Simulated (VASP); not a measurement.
Here is a VASP 6.6.1 calculation.

The input INCAR:

```
PREC = Accurate ; ENCUT = 520
EDIFF = 1E-7 ; ISMEAR = -1
SIGMA = 0.03 ; LREAL = False
LASPH = True ; NELM = 80
ALGO = Normal ; ISIF = 2
LWAVE = False ; LCHARG = False
NBANDS = 32
```

File KPOINTS:

```
regular mesh
0
Gamma
  6 10 6
```

Contents of POSCAR:

```
Cr
1.0
    0.0000000000      0.0000000000      4.4100000000
    2.7140000000      0.0000000000      0.0000000000
    0.0000000000      4.7007858918      0.0000000000
Cr
4
Direct
    0.2500000000      1.0000000000      0.3333333334
    0.2500000000      0.5000000000      0.8333333334
    0.7500000000      0.5000000000      0.1666666666
    0.7500000000      0.0000000000      0.6666666666
```

Potentials or basis: VASP PAW LDA potentials, release 64 (Cr_pv).

The run is started by

```bash
$ cat potpaw_LDA.64/Cr_pv/POTCAR > POTCAR
$ mpirun -np 1 vasp_std > vasp.out
```

(1) Predict the band gap on the k mesh.

(2) Predict the pressure.

(3) What does it give for the largest force?

## Answers

(1) zero (bands 24 and 25 overlap by 0.73 eV).

(2) -39.2 GPa.

(3) 0.010 eV/Å.

Caveat: the cell stands under tension; the run has no spin polarisation.

Run time: the LDA single point behind this (4 atoms in its input) took 46 s of wall time on one MPI rank of Intel Xeon 6975P-C (Granite Rapids). The host was shared, so the time is rough.
